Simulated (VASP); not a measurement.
# Be in VASP: further runs, part 2 of 2

VASP 6.6.1. Earlier steps stand in the parts before.

## Step 4: Single point, PBE (z stretched by +1.5 % at fixed volume)

INCAR

```
SYSTEM = Be
PREC = Accurate
ENCUT = 520
EDIFF = 1E-6
ISMEAR = -1
SIGMA = 0.05
LREAL = .FALSE.
LASPH = .TRUE.
NELM = 100
ALGO = Normal
ISIF = 2
LWAVE = .FALSE.
LCHARG = .FALSE.
GGA = PE
NBANDS = 7
```

KPOINTS

```
regular mesh
0
G
  20 20 20
  0 0 0
```

POSCAR

```
Be
1.0
   -1.2409627004      1.2409627004      1.2689888070
    1.2409627004     -1.2409627004      1.2689888070
    1.2409627004      1.2409627004     -1.2689888070
Be
1
Direct
    0.0000000000      0.0000000000      0.0000000000
```

Potentials or basis: VASP PAW PBE potentials, release 64 (Be).

Run with:

```sh
cat potpaw_PBE.64/Be/POTCAR > POTCAR
mpirun -np 1 vasp_std > vasp.out
```

OUTCAR:

```text
SYSTEM = Be
   PREC = Accurate
   ENCUT = 520
   EDIFF = 1E-6
   ISMEAR = -1
   LREAL = .FALSE.
   LASPH = .TRUE.
   NELM = 100
   ISIF = 2
   GGA = PE

 ion  position               nearest neighbor table
   1  0.000  0.000  0.000-

  LATTYP: Found a body centered tetragonal cell.
 ALAT       =     2.4819254008
 C/A-ratio  =     1.0225841652

  Lattice vectors:

 A1 = (  -1.2409627004,   1.2409627004,   1.2689888070)
 A2 = (   1.2409627004,  -1.2409627004,   1.2689888070)
 A3 = (   1.2409627004,   1.2409627004,  -1.2689888070)

Analysis of symmetry for initial positions (statically):
=====================================================================
 Subroutine PRICEL returns:
 Original cell was already a primitive cell.

 Routine SETGRP: Setting up the symmetry group for a
 body centered tetragonal supercell.

 Subroutine GETGRP returns: Found 16 space group operations
 (whereof 16 operations were pure point group operations)
 out of a pool of 16 trial point group operations.

The static configuration has the point symmetry D_4h.

Analysis of symmetry for dynamics (positions and initial velocities):
=====================================================================
 Subroutine PRICEL returns:
 Original cell was already a primitive cell.

 Routine SETGRP: Setting up the symmetry group for a
 body centered tetragonal supercell.

 Subroutine GETGRP returns: Found 16 space group operations
 (whereof 16 operations were pure point group operations)
 out of a pool of 16 trial point group operations.

The dynamic configuration has the point symmetry D_4h.

 Subroutine INISYM returns: Found 16 space group operations
 (whereof 16 operations are pure point group operations),
 and found     1 'primitive' translations

----------------------------------------------------------------------------------------

                                     Primitive cell

  volume of cell :       7.8169

  direct lattice vectors                    reciprocal lattice vectors
    -1.240962700  1.240962700  1.268988807     0.000000000  0.402912996  0.394014508
     1.240962700 -1.240962700  1.268988807     0.402912996  0.000000000  0.394014508
     1.240962700  1.240962700 -1.268988807     0.402912996  0.402912996  0.000000000

  length of vectors
     2.165712225  2.165712225  2.165712225     0.563547970  0.563547970  0.569805024

  position of ions in fractional coordinates (direct lattice)
     0.000000000  0.000000000  0.000000000

  ion indices of the primitive-cell ions
   primitive index   ion index
                 1           1

----------------------------------------------------------------------------------------

 KPOINTS: regular mesh

Automatic generation of k-mesh.
 Grid dimensions read from file:
 generate k-points for:   20   20   20

 Generating k-lattice:

  Cartesian coordinates                     Fractional coordinates (reciprocal lattice)
     0.000000000  0.020145650  0.019700725     0.050000000  0.000000000 -0.000000000
     0.020145650  0.000000000  0.019700725     0.000000000  0.050000000 -0.000000000
     0.020145650  0.020145650  0.000000000     0.000000000  0.000000000  0.050000000

  Length of vectors
     0.028177399  0.028177399  0.028490251

  Shift w.r.t. Gamma in fractional coordinates (k-lattice)
     0.000000000  0.000000000  0.000000000

 Subroutine IBZKPT returns following result:
 ===========================================

 Found    641 irreducible k-points:

 Following reciprocal coordinates:
            Coordinates               Weight
  0.000000  0.000000  0.000000      1.000000
  0.050000  0.000000  0.000000      8.000000
  0.100000  0.000000 -0.000000      8.000000
  0.150000  0.000000 -0.000000      8.000000
  0.200000  0.000000 -0.000000      8.000000
  0.250000  0.000000  0.000000      8.000000
[... 16 lines left out ...]
 -0.400000  0.050000  0.000000     16.000000
 -0.350000  0.050000  0.000000     16.000000
 [... further k-points ...]
   k-points           NKPTS =    641   k-points in BZ     NKDIM =    641   number of bands    NBANDS=      7
   number of dos      NEDOS =    301   number of ions     NIONS =      1
   total plane-waves  NPLWV =   4096
   dimension x,y,z NGX =    16 NGY =   16 NGZ =   16
   dimension x,y,z NGXF=    32 NGYF=   32 NGZF=   32
   ions per type =               1
   NGX,Y,Z   is equivalent  to a cutoff of  12.28, 12.28, 12.28 a.u.
   NGXF,Y,Z  is equivalent  to a cutoff of  24.56, 24.56, 24.56 a.u.
 SYSTEM =  Be
   PREC   = accura    normal or accurate (medium, high low for compatibility)
   ISTART =      0    job   : 0-new  1-cont  2-samecut
   ICHARG =      2    charge: 1-file 2-atom 10-const
   ISPIN  =      1    spin polarized calculation?
   LNONCOLLINEAR =      F non collinear calculations
   LSORBIT =      F    spin-orbit coupling
   LASPH  =      T    aspherical Exc in radial PAW
   ENCUT  =  520.0 eV  38.22 Ry    6.18 a.u.   4.03  4.03  4.03*2*pi/ulx,y,z
   NELM   =    100;   NELMIN=  2; NELMDL= -5     # of ELM steps
   EDIFF  = 0.1E-05   stopping-criterion for ELM
   LREAL  =      F    real-space projection
   EDIFFG = 0.1E-04   stopping-criterion for IOM
   NSW    =      0    number of steps for IOM
   IBRION =     -1    ionic relax: 0-MD 1-quasi-New 2-CG
   NFREE  =      0    steps in history (QN), initial steepest desc. (CG)
   ISIF   =      2    stress and relaxation
   ISYM   =      2    0-nonsym 1-usesym 2-fastsym
   POTIM  = 0.5000    time-step for ionic-motion
   TEBEG  =    0.0;   TEEND  =   0.0 temperature during run
   PSTRESS=    0.0 pullay stress
   NELECT =       2.0000    total number of electrons
   NUPDOWN=      -1.0000    fix difference up-down
   EMIN   =  10.00;   EMAX   =-10.00  energy-range for DOS
   EFERMI =   0.00;   METHOD = LEGACY
   ISMEAR =    -1;   SIGMA  =   0.05  broadening in eV -4-tet -1-fermi 0-gaus
   EFERMI_NEDOS =   21; number of points for ismear=-14 and -15
   IALGO  =     38    algorithm
   IMIX   =      4    mixing-type and parameters
     AMIX     =   0.40;   BMIX     =  1.00
     AMIX_MAG =   1.60;   BMIX_MAG =  1.00
  volume/ion in A,a.u.               =       7.82        52.75
  Fermi-wavevector in a.u.,A,eV,Ry     =   1.039297  1.963987 14.696178  1.080139
  Thomas-Fermi vector in A             =   2.173821
   LORBIT       =      0    0 simple, 1 ext, 2 COOP (PROOUT), +10 PAW based schemes
   GGA     = PE    functional components
   LHFCALC =     F    Hartree Fock is set to
   AEXX    =    0.0000 exact exchange contribution
   IVDW    =     0    specifies the selected vdW correction
   LEPSILON=     F    determine dielectric tensor
   LRPA    =     F    only Hartree local field effects (RPA)
 non-spin polarized calculation
  energy-cutoff  :      520.00
  volume of cell :        7.82
 maximum number of plane-waves:       236
   NGX =  7   NGY =  7   NGZ =  7

 number of electron       2.0000000 magnetization

 Free energy of the ion-electron system (eV)
  ---------------------------------------------------
  ext. energy  EPLUGINS =         0.00000000
  ---------------------------------------------------
  free energy    TOTEN  =        -3.66706256 eV

  energy without entropy =       -3.66593050  energy(sigma->0) =       -3.66649653

 E-fermi :   7.9852     XC(G=0): -10.6496

 val. band max:        7.9817300594   @ k =  -0.3500  -0.4000   0.1500
 cond. band min:       8.0140104496   @ k =  -0.3000  -0.3500   0.0500
 fundamental gap:      0.0322803901
 Fermi energy:         7.9852442321

 k-point     1 :       0.0000    0.0000    0.0000
  band No.  band energies     occupation
      1      -4.2961      2.00000
      2      27.3193      0.00000
      3      27.4825      0.00000
      4      27.4825      0.00000
      5      38.4983      0.00000
      6      38.4983      0.00000
      7      39.4883      0.00000

 k-point     2 :       0.0500    0.0000    0.0000
  band No.  band energies     occupation
      1      -4.2087      2.00000
      2      26.9237      0.00000
      3      27.1319      0.00000
      4      27.3216      0.00000
      5      37.4488      0.00000
      6      37.8341      0.00000
      7      39.6236      0.00000
[... 201 lines left out ...]
 k-point    23 :      -0.4000    0.0500    0.0000
  band No.  band energies     occupation
      1       0.5881      2.00000
      2      11.7453      0.00000
      3      20.8563      0.00000
      4      23.5273      0.00000
      5      30.3763      0.00000
      6      34.0493      0.00000
      7      41.5820      0.00000

 k-point    24 :      -0.3500    0.0500    0.0000
  band No.  band energies     occupation
      1      -0.5581      2.00000
      2      14.0854      0.00000
      3      21.4698      0.00000
      4      24.0022      0.00000
      5      30.9875      0.00000
      6      33.7562      0.00000
      7      40.5076      0.00000

 [... further k-points ...]
[... 5 lines left out ...]
  --------------------------------------------------------------------------------------
  -------------------------------------------------------------------------------------
  Total        0.0536852      0.0536852     -0.0827336      0.0000000     -0.0000000      0.0000000
  in kB       11.0034811     11.0034811    -16.9573170      0.0000000     -0.0000000      0.0000000
  external PRESSURE =       1.6832151 kB  Pullay stress =       0.0000000 kB

 VOLUME and BASIS-vectors are now :
 -----------------------------------------------------------------------------
  energy-cutoff  :      520.00
  volume of cell :        7.82
      direct lattice vectors                 reciprocal lattice vectors
    -1.240962700  1.240962700  1.268988807     0.000000000  0.402912996  0.394014508
     1.240962700 -1.240962700  1.268988807     0.402912996  0.000000000  0.394014508
     1.240962700  1.240962700 -1.268988807     0.402912996  0.402912996  0.000000000

 POSITION                                       TOTAL-FORCE (eV/Angst)
 -----------------------------------------------------------------------------------
      0.00000      0.00000      0.00000        -0.000000      0.000000      0.000000
 -----------------------------------------------------------------------------------
    total drift:                               -0.000000     -0.000000      0.000000

  FREE ENERGIE OF THE ION-ELECTRON SYSTEM (eV)
  ---------------------------------------------------
  free  energy   TOTEN  =        -3.6670625569 eV

  energy  without entropy=       -3.6659304996  energy(sigma->0) =       -3.66649653
```

OSZICAR:

```text
N       E                     dE             d eps       ncg     rms          rms(c)
DAV:   1    -0.238965842156E+01   -0.23897E+01   -0.11101E+03  9828   0.234E+02
DAV:   2    -0.369540915770E+01   -0.13058E+01   -0.12674E+01 12278   0.265E+01
DAV:   3    -0.369748528696E+01   -0.20761E-02   -0.20760E-02 10206   0.932E-01
DAV:   4    -0.369748559951E+01   -0.31255E-06   -0.31277E-06 13307   0.120E-02
DAV:   5    -0.369748559973E+01   -0.22099E-09   -0.32996E-10 10437   0.541E-05    0.788E-01
DAV:   6    -0.367563853631E+01    0.21847E-01   -0.24695E-03  9884   0.483E-01    0.485E-01
DAV:   7    -0.366708403280E+01    0.85545E-02   -0.24248E-03  9786   0.503E-01    0.181E-02
DAV:   8    -0.366706234216E+01    0.21691E-04   -0.78500E-06 10108   0.240E-02    0.675E-03
DAV:   9    -0.366706255689E+01   -0.21473E-06   -0.10263E-06 10857   0.720E-03
   1 F= -.36670626E+01 E0= -.36664965E+01  d E =-.113206E-02
```

Wall time 15 s (1 thread of AMD EPYC 7R13 (Zen 3), shared host); peak memory 0.1 GiB.

Results:

* Free energy: -3.6671 eV
* Pressure: 0.2 GPa
* Band gap on the k mesh: zero (band 1 reaches 11.51 eV, above the bottom of band 2 at 6.77 eV)

Caveat: the cell differs from its parent crystal (z stretched by +1.5 % at fixed volume).

## Step 5: Relaxation of cell and atoms, PBE

This run uses another cell than the first one, of 11.12 Å³/atom, 1.423 times its volume.

INCAR

```
ALGO     = Normal         # electronic algorithm
EDIFF    = 1E-7           # SCF threshold, eV
EDIFFG   = -0.005         # ionic threshold
ENCUT    = 600            # plane-wave cutoff, eV
GGA      = PE             # functional
IBRION   = 2              # ionic algorithm
ISIF     = 3              # what is computed and relaxed
ISMEAR   = -1             # smearing method
LASPH    = T              # aspherical terms in the spheres
LCHARG   = F              # write CHGCAR
LREAL    = F              # projectors in reciprocal space
LWAVE    = F              # write WAVECAR
NELM     = 60             # most SCF steps
NSW      = 100            # ionic steps
PREC     = Accurate       # precision mode
SIGMA    = 0.05           # smearing width, eV
```

KPOINTS

```
k-points
0
Gamma
  20 20 20
```

POSCAR

```
Be
1.0
   -1.4062500000      1.4062500000      1.4062500000
    1.4062500000     -1.4062500000      1.4062500000
    1.4062500000      1.4062500000     -1.4062500000
Be
1
Direct
    0.0000000000      0.0000000000      0.0000000000
```

Potentials or basis: VASP PAW PBE potentials, release 64 (Be).

Run with:

```sh
cat potpaw_PBE.64/Be/POTCAR > POTCAR
mpirun -np 1 vasp_std > vasp.out
```

OUTCAR:

```text
EDIFF = 1E-7
   EDIFFG = -0.005
   ENCUT = 600
   GGA = PE
   IBRION = 2
   ISIF = 3
   ISMEAR = -1
   LASPH = T
   LREAL = F
   NELM = 60
   NSW = 100
   PREC = Accurate

 ion  position               nearest neighbor table
   1  0.000  0.000  0.000-

  LATTYP: Found a body centered cubic cell.
 ALAT       =     2.8125000000

  Lattice vectors:

 A1 = (  -1.4062500000,   1.4062500000,   1.4062500000)
 A2 = (   1.4062500000,  -1.4062500000,   1.4062500000)
 A3 = (   1.4062500000,   1.4062500000,  -1.4062500000)

Analysis of symmetry for initial positions (statically):
=====================================================================
 Subroutine PRICEL returns:
 Original cell was already a primitive cell.

 Routine SETGRP: Setting up the symmetry group for a
 body centered cubic supercell.

 Subroutine GETGRP returns: Found 48 space group operations
 (whereof 48 operations were pure point group operations)
 out of a pool of 48 trial point group operations.

The static configuration has the point symmetry O_h .

Analysis of symmetry for dynamics (positions and initial velocities):
=====================================================================
 Subroutine PRICEL returns:
 Original cell was already a primitive cell.

[... 149 lines left out ...]
  ext. energy  EPLUGINS =         0.00000000
  ---------------------------------------------------
  free energy    TOTEN  =        -3.35525650 eV

  energy without entropy =       -3.35273070  energy(sigma->0) =       -3.35399360

 E-fermi :   5.0194     XC(G=0):  -9.5448

 val. band max:        5.0089860066   @ k =  -0.4500  -0.4500   0.0500
 cond. band min:       5.0646657689   @ k =   0.4000   0.1000   0.1000
 fundamental gap:      0.0556797622
 Fermi energy:         5.0194295753

 k-point     1 :       0.0000    0.0000    0.0000
  band No.  band energies     occupation
      1      -5.0097      2.00000
      2      19.7044      0.00000
      3      19.7044      0.00000
      4      19.7044      0.00000
      5      29.8728      0.00000
[... 282 lines left out ...]
  FREE ENERGIE OF THE ION-ELECTRON SYSTEM (eV)
  ---------------------------------------------------
  free  energy   TOTEN  =        -3.6677827808 eV

  energy  without entropy=       -3.6666494648  energy(sigma->0) =       -3.66721612

[... ionic steps 4 to 15 ...]

--------------------------------------- Ionic step       16  -------------------------------------------

 number of electron       2.0000000 magnetization

------------------------ aborting loop because EDIFF is reached ----------------------------------------
[... 65 lines left out ...]
--------------------------------------- Ionic step       18  -------------------------------------------

 number of electron       2.0000000 magnetization

 Free energy of the ion-electron system (eV)
  ---------------------------------------------------
  ext. energy  EPLUGINS =         0.00000000
  ---------------------------------------------------
  free energy    TOTEN  =        -3.66842865 eV

  energy without entropy =       -3.66730956  energy(sigma->0) =       -3.66786910

 E-fermi :   7.9708     XC(G=0): -10.6465

 val. band max:        7.9519957012   @ k =  -0.3500  -0.4000   0.0500
 cond. band min:       7.9881988513   @ k =   0.3000   0.2500   0.1500
 fundamental gap:      0.0362031501
 Fermi energy:         7.9708357751

 k-point     1 :       0.0000    0.0000    0.0000
  band No.  band energies     occupation
      1      -4.2989      2.00000
      2      27.4091      0.00000
      3      27.4091      0.00000
      4      27.4091      0.00000
      5      38.7901      0.00000
[... 212 lines left out ...]
  FREE ENERGIE OF THE ION-ELECTRON SYSTEM (eV)
  ---------------------------------------------------
  free  energy   TOTEN  =        -3.6684286459 eV

  energy  without entropy=       -3.6673095629  energy(sigma->0) =       -3.66786910

 reached required accuracy - stopping structural energy minimisation
```

OSZICAR:

```text
N       E                     dE             d eps       ncg     rms          rms(c)
DAV:   1    -0.170396970253E+01   -0.17040E+01   -0.10111E+03  2610   0.346E+02
DAV:   2    -0.335325221642E+01   -0.16493E+01   -0.15811E+01  3465   0.337E+01
DAV:   3    -0.336390833514E+01   -0.10656E-01   -0.10646E-01  3135   0.237E+00
[... 89 lines left out ...]
  17 F= -.36684140E+01 E0= -.36678554E+01  d E =-.794111E-04
       N       E                     dE             d eps       ncg     rms          rms(c)
DAV:   1    -0.366843001990E+01   -0.16088E-04   -0.58709E-05  2705   0.895E-02    0.330E-03
DAV:   2    -0.366842939868E+01    0.62123E-06   -0.74490E-08  3310   0.399E-03    0.209E-03
DAV:   3    -0.366842863758E+01    0.76110E-06   -0.99646E-08  2650   0.608E-03    0.942E-05
DAV:   4    -0.366842864586E+01   -0.82746E-08   -0.82340E-10  1290   0.465E-04
  18 F= -.36684286E+01 E0= -.36678691E+01  d E =-.940952E-04
```

Run time: 57 s. Hardware: 1 thread of AMD EPYC 7R13 (Zen 3), shared host; peak memory 0.1 GiB.

What came out:

```
Free energy                            : -3.6684 eV
Relaxed volume                         : 7.82 Å³/atom
Relaxed cell                           : a = 2.166 Å, b = 2.166 Å, c = 2.166 Å, α = 109.47°, β = 109.47°, γ = 109.47°
Space group after relaxing (to 0.05 Å) : Im-3m (No. 229)
Energy gained by relaxing              : 313.2 meV/atom
Ionic steps                            : 18
Pressure after relaxing                : 0.0 GPa
Band gap on the k mesh                 : zero (band 1 reaches 11.96 eV, above the bottom of band 2 at 6.67 eV)
```

The path:
```csv
step,energy change (eV),largest force (eV/Å),pressure (GPa),volume (Å³)
1,0.0000,0.0000,-23.28,11.12
2,-0.2792,0.0000,-11.19,8.72
3,-0.3125,0.0000,-1.77,7.94
4,-0.3132,0.0000,0.18,7.81
5,-0.3131,0.0000,-0.74,7.87
6,-0.3131,0.0000,-0.72,7.87
7,-0.3131,0.0000,-0.68,7.87
8,-0.3131,0.0000,-0.68,7.87
9,-0.3131,0.0000,-0.68,7.87
10,-0.3131,0.0000,-0.67,7.87
11,-0.3131,0.0000,-0.66,7.87
12,-0.3131,0.0000,-0.65,7.87
13,-0.3131,0.0000,-0.62,7.86
14,-0.3131,0.0000,-0.56,7.86
15,-0.3131,0.0000,-0.44,7.85
16,-0.3132,0.0000,-0.20,7.84
17,-0.3132,0.0000,0.28,7.81
18,-0.3132,0.0000,0.00,7.82
```

Final structure:
```
Be
1.0
    -1.25062    1.25062    1.25062
     1.25062   -1.25062    1.25062
     1.25062    1.25062   -1.25062
Be
1
Direct
  0.00000 0.00000 0.00000
```

Caveat: the volume moved by over 15 % at a fixed basis, so the end points are rough.

## Step 6: The runs side by side

```tsv
task	cell	cutoff (eV)	gap on the mesh (eV)	pressure (GPa)
single point	a = 2.165 Å, angles 109.5°, 1 atom	520	none	0.1
single point	a = 2.166 Å, angles 108.3, 108.3, 111.9°, 1 atom	520	none	0.4
single point	a = 2.166 Å, angles 110.1, 110.1, 108.3°, 1 atom	520	none	0.2
relaxation of cell and atoms	relaxed from a = 2.436 Å, angles 109.5°, 1 atom	600	none	0.0
```

Alike in all rows: level PBE; potentials or basis VASP PAW PBE potentials, release 64 (Be); no spin polarisation; k mesh 20 × 20 × 20; smearing fermi-dirac 0.05 eV.

Caveats: the volume moved by over 15 % at a fixed basis, so the end points are rough (some runs).

Absolute energies hang on the potentials; compare differences alone.
